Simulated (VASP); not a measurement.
# C (R-3m) in VASP: relaxation of shape and atoms at fixed volume with r2SCAN

Aim: the relaxation of shape and atoms at fixed volume of C with r2SCAN.

Program: VASP 6.6.1. These are calculated values, not measurements. Logs are shortened: lines on timing, memory, paths and dates and some standing lists are left out, and cuts for length are marked.

## 1. The cell of the first run

Symmetry: R-3m, No. 166, trigonal system. Conventional cell: a = 2.428 Å, b = 2.428 Å, c = 10.131 Å, α = 90.00°, β = 90.00°, γ = 120.00°. C (site symmetry 3m) has 3 C at 1.40 Å within 1.9 Å.

## 2. Relaxation of shape and atoms at fixed volume, r2SCAN (8.62 Å³/atom)

The input, POSCAR:

```
C
1.0
    1.2142250326      0.7010331494      3.3768433259
   -1.2142250326      0.7010331494      3.3768433259
    0.0000000000     -1.4020662988      3.3768433259
C
2
Direct
    0.8333611242      0.8333611242      0.8333611242
    0.1666388758      0.1666388758      0.1666388758
```

The input, INCAR.step1:

```
SYSTEM = C
PREC     = Accurate       ! precision mode
ENCUT    = 600            ! plane-wave cutoff, eV
ISMEAR   = 0              ! smearing method
SIGMA    = 0.02           ! smearing width, eV
LREAL    = .FALSE.        ! projectors in reciprocal space
LASPH    = .TRUE.         ! aspherical terms in the spheres
NELM     = 100            ! most SCF steps
GGA      = PE             ! functional
ALGO     = Normal         ! electronic algorithm
EDIFF    = 1E-4           ! SCF threshold, eV
LWAVE    = .TRUE.         ! write WAVECAR
LCHARG   = .FALSE.        ! write CHGCAR
```

The input, INCAR.step2:

```
SYSTEM = C
PREC     = Accurate       ! precision mode
ENCUT    = 600            ! plane-wave cutoff, eV
EDIFF    = 1E-6           ! SCF threshold, eV
ISMEAR   = 0              ! smearing method
SIGMA    = 0.02           ! smearing width, eV
LREAL    = .FALSE.        ! projectors in reciprocal space
LASPH    = .TRUE.         ! aspherical terms in the spheres
NELM     = 100            ! most SCF steps
ALGO     = Normal         ! electronic algorithm
ISIF     = 4              ! what is computed and relaxed
LWAVE    = .FALSE.        ! write WAVECAR
LCHARG   = .FALSE.        ! write CHGCAR
METAGGA  = R2SCAN         ! meta-GGA
LMIXTAU  = .TRUE.       
IBRION   = 2              ! ionic algorithm
NSW      = 50             ! ionic steps
EDIFFG   = -0.01          ! ionic threshold
ISTART   = 1
```

The input, KPOINTS:

```
Automatic mesh
0
G
  18 18 18
  0 0 0
```

Potentials or basis: VASP PAW PBE potentials, release 64 (C).

Run with:

```console
$ cat potpaw_PBE.64/C/POTCAR > POTCAR
$ cp INCAR.step1 INCAR
$ mpirun -np 1 vasp_std > vasp.out
$ cp INCAR.step2 INCAR
$ mpirun -np 1 vasp_std > vasp.out
```

OUTCAR:

```text
SYSTEM = C
   PREC = Accurate
   ENCUT = 600
   EDIFF = 1E-6
   ISMEAR = 0
   LREAL = .FALSE.
   LASPH = .TRUE.
   NELM = 100
   ISIF = 4
   METAGGA = R2SCAN
   IBRION = 2
   NSW = 50
   EDIFFG = -0.01
   ISTART = 1

 ion  position               nearest neighbor table
   1  0.833  0.833  0.833-   2 1.40   2 1.40   2 1.40
   2  0.167  0.167  0.167-   1 1.40   1 1.40   1 1.40

  LATTYP: Found a trigonal (rhomboedric) cell.
 ALAT       =     3.6563452728
 COS(alpha) =     0.7794363399

  Lattice vectors:

 A1 = (   1.2142250326,   0.7010331494,   3.3768433259)
 A2 = (  -1.2142250326,   0.7010331494,   3.3768433259)
 A3 = (   0.0000000000,  -1.4020662988,   3.3768433259)

Analysis of symmetry for initial positions (statically):
=====================================================================
 Subroutine PRICEL returns:
 Original cell was already a primitive cell.

 Routine SETGRP: Setting up the symmetry group for a
 trigonal (rhombohedral) supercell.

 Subroutine GETGRP returns: Found 12 space group operations
 (whereof 12 operations were pure point group operations)
 out of a pool of 12 trial point group operations.

The static configuration has the point symmetry D_3d.

Analysis of symmetry for dynamics (positions and initial velocities):
=====================================================================
 Subroutine PRICEL returns:
 Original cell was already a primitive cell.

 Routine SETGRP: Setting up the symmetry group for a
 trigonal (rhombohedral) supercell.

 Subroutine GETGRP returns: Found 12 space group operations
 (whereof 12 operations were pure point group operations)
 out of a pool of 12 trial point group operations.

The dynamic configuration has the point symmetry D_3d.

 Subroutine INISYM returns: Found 12 space group operations
 (whereof 12 operations are pure point group operations),
 and found     1 'primitive' translations

----------------------------------------------------------------------------------------

                                     Primitive cell

  volume of cell :      17.2465

  direct lattice vectors                    reciprocal lattice vectors
     1.214225033  0.701033149  3.376843326     0.411785284  0.237744345  0.098711519
    -1.214225033  0.701033149  3.376843326    -0.411785284  0.237744345  0.098711519
     0.000000000 -1.402066299  3.376843326     0.000000000 -0.475488689  0.098711519

  length of vectors
     3.656345273  3.656345273  3.656345273     0.485626871  0.485626871  0.485626871

  position of ions in fractional coordinates (direct lattice)
     0.833361124  0.833361124  0.833361124
     0.166638876  0.166638876  0.166638876

  ion indices of the primitive-cell ions
   primitive index   ion index
                 1           1
                 2           2

----------------------------------------------------------------------------------------

 KPOINTS: Automatic mesh

Automatic generation of k-mesh.
 Grid dimensions read from file:
 generate k-points for:   18   18   18

 Generating k-lattice:

  Cartesian coordinates                     Fractional coordinates (reciprocal lattice)
     0.022876960  0.013208019  0.005483973     0.055555556 -0.000000000  0.000000000
    -0.022876960  0.013208019  0.005483973    -0.000000000  0.055555556  0.000000000
     0.000000000 -0.026416038  0.005483973     0.000000000  0.000000000  0.055555556

  Length of vectors
     0.026979271  0.026979271  0.026979271

  Shift w.r.t. Gamma in fractional coordinates (k-lattice)
     0.000000000  0.000000000  0.000000000

 Subroutine IBZKPT returns following result:
 ===========================================

 Found    580 irreducible k-points:

 Following reciprocal coordinates:
            Coordinates               Weight
  0.000000  0.000000  0.000000      1.000000
  0.055556  0.000000  0.000000      6.000000
  0.111111  0.000000  0.000000      6.000000
  0.166667 -0.000000 -0.000000      6.000000
  0.222222  0.000000  0.000000      6.000000
  0.277778  0.000000  0.000000      6.000000
[... 16 lines left out ...]
 -0.277778  0.055556  0.000000     12.000000
 -0.222222  0.055556  0.000000     12.000000
 [... further k-points ...]
   k-points           NKPTS =    580   k-points in BZ     NKDIM =    580   number of bands    NBANDS=      8
   number of dos      NEDOS =    301   number of ions     NIONS =      2
   total plane-waves  NPLWV =  27000
   dimension x,y,z NGX =    30 NGY =   30 NGZ =   30
   dimension x,y,z NGXF=    60 NGYF=   60 NGZF=   60
   ions per type =               2
   NGX,Y,Z   is equivalent  to a cutoff of  13.64, 13.64, 13.64 a.u.
   NGXF,Y,Z  is equivalent  to a cutoff of  27.28, 27.28, 27.28 a.u.
 SYSTEM =  C
   PREC   = accura    normal or accurate (medium, high low for compatibility)
   ISTART =      1    job   : 0-new  1-cont  2-samecut
   ICHARG =      0    charge: 1-file 2-atom 10-const
   ISPIN  =      1    spin polarized calculation?
   LNONCOLLINEAR =      F non collinear calculations
   LSORBIT =      F    spin-orbit coupling
   LASPH  =      T    aspherical Exc in radial PAW
   ENCUT  =  600.0 eV  44.10 Ry    6.64 a.u.   7.30  7.30  7.30*2*pi/ulx,y,z
   NELM   =    100;   NELMIN=  2; NELMDL=  0     # of ELM steps
   EDIFF  = 0.1E-05   stopping-criterion for ELM
   LREAL  =      F    real-space projection
   EDIFFG = -.1E-01   stopping-criterion for IOM
   NSW    =     50    number of steps for IOM
   IBRION =      2    ionic relax: 0-MD 1-quasi-New 2-CG
   NFREE  =      1    steps in history (QN), initial steepest desc. (CG)
   ISIF   =      4    stress and relaxation
   ISYM   =      2    0-nonsym 1-usesym 2-fastsym
   POTIM  = 0.5000    time-step for ionic-motion
   TEBEG  =    0.0;   TEEND  =   0.0 temperature during run
   PSTRESS=    0.0 pullay stress
   NELECT =       8.0000    total number of electrons
   NUPDOWN=      -1.0000    fix difference up-down
   EMIN   =  10.00;   EMAX   =-10.00  energy-range for DOS
   EFERMI =   0.00;   METHOD = LEGACY
   ISMEAR =     0;   SIGMA  =   0.02  broadening in eV -4-tet -1-fermi 0-gaus
   EFERMI_NEDOS =   21; number of points for ismear=-14 and -15
   IALGO  =     38    algorithm
   IMIX   =      4    mixing-type and parameters
     AMIX     =   0.40;   BMIX     =  1.00
     AMIX_MAG =   1.60;   BMIX_MAG =  1.00
  volume/ion in A,a.u.               =       8.62        58.19
  Fermi-wavevector in a.u.,A,eV,Ry     =   1.267277  2.394806 21.850831  1.605991
  Thomas-Fermi vector in A             =   2.400433
   LORBIT       =      0    0 simple, 1 ext, 2 COOP (PROOUT), +10 PAW based schemes
   METAGGA = R2SCAN    functional components
   LHFCALC =     F    Hartree Fock is set to
   AEXX    =    0.0000 exact exchange contribution
   IVDW    =     0    specifies the selected vdW correction
   LEPSILON=     F    determine dielectric tensor
   LRPA    =     F    only Hartree local field effects (RPA)
 conjugate gradient relaxation of ions
 non-spin polarized calculation
 Gauss-broadening in eV      SIGMA  =   0.02
  energy-cutoff  :      600.00
  volume of cell :       17.25
 maximum number of plane-waves:       590
 NGX is ok and might be reduce to    30

--------------------------------------- Ionic step        1  -------------------------------------------

 number of electron       8.0000000 magnetization

 Free energy of the ion-electron system (eV)
  ---------------------------------------------------
  ext. energy  EPLUGINS =         0.00000000
  ---------------------------------------------------
  free energy    TOTEN  =       -19.85948173 eV

  energy without entropy =      -19.85948173  energy(sigma->0) =      -19.85948173

------------------------ aborting loop because EDIFF is reached ----------------------------------------

  FORCE on cell =-STRESS in cart. coord.  units (eV):
  Direction    XX          YY          ZZ          XY          YZ          ZX
  --------------------------------------------------------------------------------------
  -------------------------------------------------------------------------------------
  Total        1.6632956      1.6632956      0.0802542      0.0000000      0.0000000      0.0000000
  in kB      154.5183686    154.5183686      7.4555242      0.0000000      0.0000000      0.0000000
  external PRESSURE =     105.4974205 kB  Pullay stress =       0.0000000 kB
[... 57 lines left out ...]
  energy  without entropy=      -19.8743739731  energy(sigma->0) =      -19.87437397

--------------------------------------- Ionic step        3  -------------------------------------------

 number of electron       8.0000000 magnetization

 Free energy of the ion-electron system (eV)
  ---------------------------------------------------
  ext. energy  EPLUGINS =         0.00000000
  ---------------------------------------------------
  free energy    TOTEN  =       -19.87545841 eV

  energy without entropy =      -19.87545841  energy(sigma->0) =      -19.87545841

 E-fermi :   4.5637     XC(G=0): -11.2499

 val. band max:        4.4666932732   @ k =  -0.3333   0.3333   0.0000
 cond. band min:       5.2077916330   @ k =  -0.3333   0.3333   0.0000
 fundamental gap:      0.7410983598
 Fermi energy:         4.5636669882

 k-point     1 :       0.0000    0.0000    0.0000
  band No.  band energies     occupation
      1     -16.1835      2.00000
      2      -2.1343      2.00000
      3       1.6552      2.00000
      4       1.6552      2.00000
      5       9.4049      0.00000
      6      13.6348      0.00000
      7      13.6348      0.00000
      8      17.2679      0.00000
[... 243 lines left out ...]
 k-point    24 :      -0.2222    0.0556    0.0000
  band No.  band energies     occupation
      1     -14.5425      2.00000
      2      -3.0824      2.00000
      3      -0.7311      2.00000
      4      -0.3832      2.00000
      5      11.4830      0.00000
      6      12.4552      0.00000
      7      13.8815      0.00000
      8      18.5769      0.00000

 [... further k-points ...]

------------------------ aborting loop because EDIFF is reached ----------------------------------------

  FORCE on cell =-STRESS in cart. coord.  units (eV):
  Direction    XX          YY          ZZ          XY          YZ          ZX
  --------------------------------------------------------------------------------------
  -------------------------------------------------------------------------------------
  Total        0.1832277      0.1832277      0.1848359      0.0000000     -0.0000000      0.0000000
  in kB       17.0216549     17.0216549     17.1710533      0.0000000     -0.0000000      0.0000000
  external PRESSURE =      17.0714544 kB  Pullay stress =       0.0000000 kB
[... 17 lines left out ...]
  FREE ENERGIE OF THE ION-ELECTRON SYSTEM (eV)
  ---------------------------------------------------
  free  energy   TOTEN  =       -19.8754584094 eV

  energy  without entropy=      -19.8754584094  energy(sigma->0) =      -19.87545841

 reached required accuracy - stopping structural energy minimisation
```

Run time: 20 min. Hardware: 1 thread of Intel Xeon 8259CL, shared host; peak memory 0.23 GiB.

Results:

```yaml
Free_energy: -19.8755 eV
Energy_gained_by_relaxing: 8.0 meV/atom
Ionic_steps: 3
Pressure_after_relaxing: 1.7 GPa
Largest_force_after_relaxing: 0.004 eV/Å
```

Forces in eV/Å, atoms in the order of the input:
```
C    0.000  0.000  0.004
C    0.000  0.000 -0.004
```

The path:
| step | energy change (eV) | largest force (eV/Å) | pressure (GPa) | volume (Å³) |
| --- | --- | --- | --- | --- |
| 1 | 0.0000 | 0.0003 | 10.55 | 17.25 |
| 2 | -0.0149 | 0.0052 | -0.53 | 17.25 |
| 3 | -0.0160 | 0.0039 | 1.71 | 17.25 |

Final structure:
```
C
1.0
     1.22662    0.70819    3.30892
    -1.22662    0.70819    3.30892
     0.00000   -1.41638    3.30892
C
2
Direct
  0.83336 0.83336 0.83336
  0.16664 0.16664 0.16664
```

Caveat: the PAW data sets were made with another functional, which shifts forces and pressure a little.
